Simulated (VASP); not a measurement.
# CaO (rocksalt type) (Fm-3m) in VASP: a series of runs

Runs on CaO (rocksalt type). Level: PBE. Tasks: electric field gradients.

Program: VASP 6.6.1. These are calculated values, not measurements. Logs are shortened: lines on timing, memory, paths and dates and some standing lists are left out, and cuts for length are marked.

## Step 1: The cell of the first run

The structure is cubic, space group Fm-3m (No. 225). The conventional cell has a = 4.831 Å, b = 4.831 Å, c = 4.831 Å, α = 90.00°, β = 90.00°, γ = 90.00°. Ca (site symmetry m-3m) has 6 O at 2.42 Å within 3.2 Å. Within 3.2 Å of O (site symmetry m-3m) lie 6 Ca at 2.42 Å.

## Step 2: Electric field gradients, PBE

File INCAR:

```
ALGO     = Normal         # electronic algorithm
EDIFF    = 1E-8           # SCF threshold, eV
ENCUT    = 520            # plane-wave cutoff, eV
GGA      = PE             # functional
ISIF     = 2              # what is computed and relaxed
ISMEAR   = -1             # smearing method
LASPH    = T              # aspherical terms in the spheres
LCHARG   = F              # write CHGCAR
LEFG     = T            
LREAL    = F              # projectors in reciprocal space
LWAVE    = F              # write WAVECAR
NBANDS   = 15             # bands
NELM     = 100            # most SCF steps
PREC     = Accurate       # precision mode
SIGMA    = 0.05           # smearing width, eV
```

File KPOINTS:

```
k-points
0
Gamma
  12 12 12
```

File POSCAR:

```
CaO
1.0
    0.0000000000      2.4152655779      2.4152655779
    2.4152655779      0.0000000000      2.4152655779
    2.4152655779      2.4152655779      0.0000000000
Ca O
1 1
Direct
    0.0000000000      0.0000000000      0.0000000000
    0.5000000000      0.5000000000      0.5000000000
```

Potentials or basis: VASP PAW PBE potentials, release 64 (Ca_sv, O).

Command:

```sh
cat potpaw_PBE.64/Ca_sv/POTCAR potpaw_PBE.64/O/POTCAR > POTCAR
mpirun -np 1 vasp_std > vasp.out
```

OUTCAR:

```text
EDIFF = 1E-8
   ENCUT = 520
   GGA = PE
   ISIF = 2
   ISMEAR = -1
   LASPH = T
   LREAL = F
   NELM = 100
   PREC = Accurate

 ion  position               nearest neighbor table
   1  0.000  0.000  0.000-   2 2.42   2 2.42   2 2.42   2 2.42   2 2.42   2 2.42
   2  0.500  0.500  0.500-   1 2.42   1 2.42   1 2.42   1 2.42   1 2.42   1 2.42

  LATTYP: Found a face centered cubic cell.
 ALAT       =     4.8305311558

  Lattice vectors:

 A1 = (   0.0000000000,   2.4152655779,   2.4152655779)
 A2 = (   2.4152655779,   0.0000000000,   2.4152655779)
 A3 = (   2.4152655779,   2.4152655779,   0.0000000000)

Analysis of symmetry for initial positions (statically):
=====================================================================
 Subroutine PRICEL returns:
 Original cell was already a primitive cell.

 Routine SETGRP: Setting up the symmetry group for a
 face centered cubic supercell.

 Subroutine GETGRP returns: Found 48 space group operations
 (whereof 48 operations were pure point group operations)
 out of a pool of 48 trial point group operations.

The static configuration has the point symmetry O_h .

Analysis of symmetry for dynamics (positions and initial velocities):
=====================================================================
 Subroutine PRICEL returns:
 Original cell was already a primitive cell.

 Routine SETGRP: Setting up the symmetry group for a
 face centered cubic supercell.

 Subroutine GETGRP returns: Found 48 space group operations
 (whereof 48 operations were pure point group operations)
 out of a pool of 48 trial point group operations.

The dynamic configuration has the point symmetry O_h .

 Subroutine INISYM returns: Found 48 space group operations
 (whereof 48 operations are pure point group operations),
 and found     1 'primitive' translations

----------------------------------------------------------------------------------------

                                     Primitive cell

  volume of cell :      28.1789

  direct lattice vectors                    reciprocal lattice vectors
     0.000000000  2.415265578  2.415265578    -0.207016572  0.207016572  0.207016572
     2.415265578  0.000000000  2.415265578     0.207016572 -0.207016572  0.207016572
     2.415265578  2.415265578  0.000000000     0.207016572  0.207016572 -0.207016572

  length of vectors
     3.415701337  3.415701337  3.415701337     0.358563220  0.358563220  0.358563220

  position of ions in fractional coordinates (direct lattice)
     0.000000000  0.000000000  0.000000000
     0.500000000  0.500000000  0.500000000

  ion indices of the primitive-cell ions
   primitive index   ion index
                 1           1
                 2           2

----------------------------------------------------------------------------------------

 KPOINTS: k-points

Automatic generation of k-mesh.
 Grid dimensions read from file:
 generate k-points for:   12   12   12

 Generating k-lattice:

  Cartesian coordinates                     Fractional coordinates (reciprocal lattice)
    -0.017251381  0.017251381  0.017251381     0.083333333  0.000000000  0.000000000
     0.017251381 -0.017251381  0.017251381     0.000000000  0.083333333  0.000000000
     0.017251381  0.017251381 -0.017251381     0.000000000  0.000000000  0.083333333

  Length of vectors
     0.029880268  0.029880268  0.029880268

  Shift w.r.t. Gamma in fractional coordinates (k-lattice)
     0.000000000  0.000000000  0.000000000

 Subroutine IBZKPT returns following result:
 ===========================================

 Found     72 irreducible k-points:

 Following reciprocal coordinates:
            Coordinates               Weight
  0.000000  0.000000  0.000000      1.000000
  0.083333  0.000000  0.000000      8.000000
  0.166667  0.000000  0.000000      8.000000
  0.250000  0.000000  0.000000      8.000000
  0.333333  0.000000  0.000000      8.000000
  0.416667  0.000000  0.000000      8.000000
[... 16 lines left out ...]
  0.500000  0.166667  0.000000     24.000000
 -0.416667  0.166667  0.000000     24.000000
 [... further k-points ...]
   k-points           NKPTS =     72   k-points in BZ     NKDIM =     72   number of bands    NBANDS=     15
   number of dos      NEDOS =    301   number of ions     NIONS =      2
   total plane-waves  NPLWV =  21952
   dimension x,y,z NGX =    28 NGY =   28 NGZ =   28
   dimension x,y,z NGXF=    56 NGYF=   56 NGZF=   56
   ions per type =               1   1
   NGX,Y,Z   is equivalent  to a cutoff of  13.63, 13.63, 13.63 a.u.
   NGXF,Y,Z  is equivalent  to a cutoff of  27.26, 27.26, 27.26 a.u.
 SYSTEM =  unknown system
   PREC   = accura    normal or accurate (medium, high low for compatibility)
   ISTART =      0    job   : 0-new  1-cont  2-samecut
   ICHARG =      2    charge: 1-file 2-atom 10-const
   ISPIN  =      1    spin polarized calculation?
   LNONCOLLINEAR =      F non collinear calculations
   LSORBIT =      F    spin-orbit coupling
   LASPH  =      T    aspherical Exc in radial PAW
   ENCUT  =  520.0 eV  38.22 Ry    6.18 a.u.   6.35  6.35  6.35*2*pi/ulx,y,z
   NELM   =    100;   NELMIN=  2; NELMDL= -5     # of ELM steps
   EDIFF  = 0.1E-07   stopping-criterion for ELM
   LREAL  =      F    real-space projection
   EDIFFG = 0.1E-06   stopping-criterion for IOM
   NSW    =      0    number of steps for IOM
   IBRION =     -1    ionic relax: 0-MD 1-quasi-New 2-CG
   NFREE  =      0    steps in history (QN), initial steepest desc. (CG)
   ISIF   =      2    stress and relaxation
   ISYM   =      2    0-nonsym 1-usesym 2-fastsym
   POTIM  = 0.5000    time-step for ionic-motion
   TEBEG  =    0.0;   TEEND  =   0.0 temperature during run
   PSTRESS=    0.0 pullay stress
   NELECT =      16.0000    total number of electrons
   NUPDOWN=      -1.0000    fix difference up-down
   EMIN   =  10.00;   EMAX   =-10.00  energy-range for DOS
   EFERMI =   0.00;   METHOD = LEGACY
   ISMEAR =    -1;   SIGMA  =   0.05  broadening in eV -4-tet -1-fermi 0-gaus
   EFERMI_NEDOS =   21; number of points for ismear=-14 and -15
   IALGO  =     38    algorithm
   IMIX   =      4    mixing-type and parameters
     AMIX     =   0.40;   BMIX     =  1.00
     AMIX_MAG =   1.60;   BMIX_MAG =  1.00
  volume/ion in A,a.u.               =      14.09        95.08
  Fermi-wavevector in a.u.,A,eV,Ry     =   1.355626  2.561762 25.003729  1.837722
  Thomas-Fermi vector in A             =   2.482698
   LORBIT       =      0    0 simple, 1 ext, 2 COOP (PROOUT), +10 PAW based schemes
   GGA     = PE    functional components
   LHFCALC =     F    Hartree Fock is set to
   AEXX    =    0.0000 exact exchange contribution
   IVDW    =     0    specifies the selected vdW correction
   LEPSILON=     F    determine dielectric tensor
   LRPA    =     F    only Hartree local field effects (RPA)
 non-spin polarized calculation
  energy-cutoff  :      520.00
  volume of cell :       28.18
 maximum number of plane-waves:       769
 NGX is ok and might be reduce to    28
   NGX = 13   NGY = 13   NGZ = 13

 number of electron      15.9999999 magnetization

 Free energy of the ion-electron system (eV)
  ---------------------------------------------------
  ext. energy  EPLUGINS =         0.00000000
  ---------------------------------------------------
  free energy    TOTEN  =       -12.80529431 eV

  energy without entropy =      -12.80529431  energy(sigma->0) =      -12.80529431

 E-fermi :   3.3040     XC(G=0): -10.4026

 val. band max:        2.2648493880   @ k =   0.0000   0.0000   0.0000
 cond. band min:       5.9045937464   @ k =   0.5000   0.5000   0.0000
 fundamental gap:      3.6397443584
 Fermi energy:         3.3040490792

 k-point     1 :       0.0000    0.0000    0.0000
  band No.  band energies     occupation
      1     -35.4332      2.00000
      2     -16.2077      2.00000
      3     -16.2077      2.00000
      4     -16.2077      2.00000
      5     -13.2384      2.00000
      6       2.2648      2.00000
      7       2.2648      2.00000
      8       2.2648      2.00000
      9       6.8573      0.00000
     10       8.4535      0.00000
     11       8.4535      0.00000
     12       8.4535      0.00000
     13       9.9312      0.00000
     14       9.9312      0.00000
     15      17.2427      0.00000
[... 397 lines left out ...]
 k-point    24 :      -0.4167    0.1667    0.0000
  band No.  band energies     occupation
      1     -35.3282      2.00000
      2     -17.1225      2.00000
      3     -16.3862      2.00000
      4     -16.2841      2.00000
      5     -12.2683      2.00000
      6       0.0186      2.00000
      7       1.1531      2.00000
      8       1.1681      2.00000
      9       9.0802      0.00000
     10       9.4074      0.00000
     11      10.5903      0.00000
     12      11.1862      0.00000
     13      12.4849      0.00000
     14      13.4165      0.00000
     15      16.0548      0.00000

 [... further k-points ...]
[... 5 lines left out ...]
  --------------------------------------------------------------------------------------
  -------------------------------------------------------------------------------------
  Total        0.1011784      0.1011784      0.1011784     -0.0000000     -0.0000000     -0.0000000
  in kB        5.7527240      5.7527240      5.7527240     -0.0000000     -0.0000000     -0.0000000
  external PRESSURE =       5.7527240 kB  Pullay stress =       0.0000000 kB

 VOLUME and BASIS-vectors are now :
 -----------------------------------------------------------------------------
  energy-cutoff  :      520.00
  volume of cell :       28.18
      direct lattice vectors                 reciprocal lattice vectors
     0.000000000  2.415265578  2.415265578    -0.207016572  0.207016572  0.207016572
     2.415265578  0.000000000  2.415265578     0.207016572 -0.207016572  0.207016572
     2.415265578  2.415265578  0.000000000     0.207016572  0.207016572 -0.207016572

 POSITION                                       TOTAL-FORCE (eV/Angst)
 -----------------------------------------------------------------------------------
      0.00000      0.00000      0.00000        -0.000000      0.000000      0.000000
      2.41527      2.41527      2.41527         0.000000     -0.000000     -0.000000
 -----------------------------------------------------------------------------------
    total drift:                                0.000000      0.000000      0.000000

  FREE ENERGIE OF THE ION-ELECTRON SYSTEM (eV)
  ---------------------------------------------------
  free  energy   TOTEN  =       -12.8052943145 eV

  energy  without entropy=      -12.8052943145  energy(sigma->0) =      -12.80529431

 Electric field gradients (V/A^2)
---------------------------------------------------------------------
 ion       V_xx      V_yy      V_zz      V_xy      V_xz      V_yz
---------------------------------------------------------------------
   1      -0.000     0.000    -0.000     0.000     0.000     0.000
   2       0.000     0.000    -0.000    -0.001    -0.001    -0.001
---------------------------------------------------------------------

 Electric field gradients after diagonalization (V/A^2)
 (convention: |V_zz| > |V_xx| > |V_yy|)
----------------------------------------------------------------------
 ion       V_xx      V_yy      V_zz     asymmetry (V_yy - V_xx)/ V_zz
----------------------------------------------------------------------
   1      -0.000    -0.000     0.000       0.000
   2       0.001     0.001    -0.002       0.000
----------------------------------------------------------------------

           NMR quadrupolar parameters

 Cq : quadrupolar parameter    Cq=e*Q*V_zz/h
 eta: asymmetry parameters     (V_yy - V_xx)/ V_zz
 Q  : nuclear electric quadrupole moment in mb (millibarn)
----------------------------------------------------------------------
 ion       Cq(MHz)       eta       Q (mb)
----------------------------------------------------------------------
   1       0.000       0.000       1.000
   2      -0.000       0.000       1.000
----------------------------------------------------------------------
```

Wall time 60 s (1 thread of Intel Xeon 8259CL, shared host); peak memory 0.18 GiB.

What came out:

| Property | Result |
| --- | --- |
| Free energy | -12.8053 eV |
| Pressure | 0.6 GPa |
| Band gap on the k mesh | 3.64 eV (least direct gap 4.02 eV) |
| Largest electric field gradient by atom | under 0.05 V/Å² on every atom |

A k mesh can miss the band edges.

## Step 3: Electric field gradients, PBE (14.37 Å³/atom)

This run uses another cell than the first one, of 14.37 Å³/atom.

File INCAR:

```
SYSTEM = CaO
ALGO = Normal
EDIFF = 1E-8
ENCUT = 520
GGA = PE
ISIF = 2
ISMEAR = -1
LASPH = .True.
LCHARG = .False.
LEFG = .True.
LREAL = .False.
LWAVE = .False.
NBANDS = 15
NELM = 60
PREC = Accurate
SIGMA = 0.05
```

File KPOINTS:

```
k-points
0
Gamma
  12 12 12
  0 0 0
```

File POSCAR:

```
CaO
1.0
    0.0000000000      2.4312611803      2.4312611803
    2.4312611803      0.0000000000      2.4312611803
    2.4312611803      2.4312611803      0.0000000000
Ca O
1 1
Direct
    0.0000000000      0.0000000000      0.0000000000
    0.5000000000      0.5000000000      0.5000000000
```

Potentials or basis: VASP PAW PBE potentials, release 64 (Ca_sv, O).

Command:

```sh
cat potpaw_PBE.64/Ca_sv/POTCAR potpaw_PBE.64/O/POTCAR > POTCAR
mpirun -np 1 vasp_std > vasp.out
```

OUTCAR:

```text
SYSTEM = CaO
   EDIFF = 1E-8
   ENCUT = 520
   GGA = PE
   ISIF = 2
   ISMEAR = -1
   LASPH = .True.
   LREAL = .False.
   NELM = 60
   PREC = Accurate

 ion  position               nearest neighbor table
   1  0.000  0.000  0.000-   2 2.43   2 2.43   2 2.43   2 2.43   2 2.43   2 2.43
   2  0.500  0.500  0.500-   1 2.43   1 2.43   1 2.43   1 2.43   1 2.43   1 2.43

  LATTYP: Found a face centered cubic cell.
 ALAT       =     4.8625223606

  Lattice vectors:

 A1 = (   0.0000000000,   2.4312611803,   2.4312611803)
 A2 = (   2.4312611803,   0.0000000000,   2.4312611803)
 A3 = (   2.4312611803,   2.4312611803,   0.0000000000)

Analysis of symmetry for initial positions (statically):
=====================================================================
 Subroutine PRICEL returns:
 Original cell was already a primitive cell.

 Routine SETGRP: Setting up the symmetry group for a
 face centered cubic supercell.

[... 621 lines left out ...]
      direct lattice vectors                 reciprocal lattice vectors
     0.000000000  2.431261180  2.431261180    -0.205654581  0.205654581  0.205654581
     2.431261180  0.000000000  2.431261180     0.205654581 -0.205654581  0.205654581
     2.431261180  2.431261180  0.000000000     0.205654581  0.205654581 -0.205654581

 POSITION                                       TOTAL-FORCE (eV/Angst)
 -----------------------------------------------------------------------------------
      0.00000      0.00000      0.00000        -0.000000     -0.000000     -0.000000
      2.43126      2.43126      2.43126         0.000000      0.000000      0.000000
 -----------------------------------------------------------------------------------
    total drift:                                0.000000      0.000000      0.000000

  FREE ENERGIE OF THE ION-ELECTRON SYSTEM (eV)
  ---------------------------------------------------
  free  energy   TOTEN  =       -12.8042410514 eV

  energy  without entropy=      -12.8042410514  energy(sigma->0) =      -12.80424105

 Electric field gradients (V/A^2)
---------------------------------------------------------------------
 ion       V_xx      V_yy      V_zz      V_xy      V_xz      V_yz
---------------------------------------------------------------------
   1      -0.000    -0.000    -0.000     0.000     0.000     0.000
   2      -0.000    -0.000     0.000    -0.002    -0.002    -0.002
---------------------------------------------------------------------

 Electric field gradients after diagonalization (V/A^2)
 (convention: |V_zz| > |V_xx| > |V_yy|)
----------------------------------------------------------------------
 ion       V_xx      V_yy      V_zz     asymmetry (V_yy - V_xx)/ V_zz
----------------------------------------------------------------------
   1      -0.000    -0.000     0.000       0.000
   2       0.002     0.002    -0.003       0.000
----------------------------------------------------------------------

           NMR quadrupolar parameters

 Cq : quadrupolar parameter    Cq=e*Q*V_zz/h
 eta: asymmetry parameters     (V_yy - V_xx)/ V_zz
 Q  : nuclear electric quadrupole moment in mb (millibarn)
----------------------------------------------------------------------
 ion       Cq(MHz)       eta       Q (mb)
----------------------------------------------------------------------
   1       0.000       0.000       1.000
   2      -0.000       0.000       1.000
----------------------------------------------------------------------
```

OSZICAR:

```text
N       E                     dE             d eps       ncg     rms          rms(c)
DAV:   1     0.124304766499E+03    0.12430E+03   -0.83444E+03  2160   0.108E+03
DAV:   2    -0.934050224214E+01   -0.13365E+03   -0.12471E+03  2741   0.290E+02
DAV:   3    -0.143811869941E+02   -0.50407E+01   -0.50140E+01  2588   0.588E+01
DAV:   4    -0.145135969731E+02   -0.13241E+00   -0.13236E+00  3056   0.838E+00
DAV:   5    -0.145147171075E+02   -0.11201E-02   -0.11201E-02  2525   0.731E-01    0.856E+00
DAV:   6    -0.128892226328E+02    0.16255E+01   -0.52566E+00  2406   0.220E+01    0.370E+00
DAV:   7    -0.128075455593E+02    0.81677E-01   -0.42285E-01  2371   0.660E+00    0.182E+00
DAV:   8    -0.128049021850E+02    0.26434E-02   -0.77465E-02  2769   0.300E+00    0.413E-01
DAV:   9    -0.128035703910E+02    0.13318E-02   -0.44074E-03  2251   0.545E-01    0.112E-01
DAV:  10    -0.128042658021E+02   -0.69541E-03   -0.77542E-04  2609   0.248E-01    0.472E-02
DAV:  11    -0.128042407687E+02    0.25033E-04   -0.46278E-05  2655   0.828E-02    0.588E-03
DAV:  12    -0.128042409812E+02   -0.21256E-06   -0.80728E-06  2496   0.241E-02    0.433E-03
DAV:  13    -0.128042410374E+02   -0.56200E-07   -0.30467E-07  2760   0.638E-03    0.795E-04
DAV:  14    -0.128042410725E+02   -0.35071E-07   -0.62352E-08  3177   0.228E-03    0.194E-04
DAV:  15    -0.128042410527E+02    0.19772E-07   -0.30198E-09  1423   0.518E-04    0.193E-04
DAV:  16    -0.128042410514E+02    0.13490E-08   -0.17341E-09  1199   0.360E-04
   1 F= -.12804241E+02 E0= -.12804241E+02  d E =-.894150E-11
```

stdout:

```text
POSCAR found type information on POSCAR CaO
 POSCAR found :  2 types and       2 ions
 scaLAPACK will be used
 LDA part: xc-table for (Slater+PW92), standard interpolation
 POSCAR, INCAR and KPOINTS ok, starting setup
 FFT: planning ... GRIDC
 FFT: planning ... GRID_SOFT
 FFT: planning ... GRID
 WAVECAR not read
 entering main loop
ion   1

ion   2
```

Run time: 63 s. Hardware: 1 thread of Intel Xeon 8259CL, shared host; peak memory 0.18 GiB.

Results:

- Free energy: -12.8042 eV
- Pressure: -1.5 GPa
- Band gap on the k mesh: 3.64 eV (least direct gap 4.02 eV)
- Largest electric field gradient by atom: under 0.05 V/Å² on every atom

A k mesh can miss the band edges.

[end of part 1 of 2]
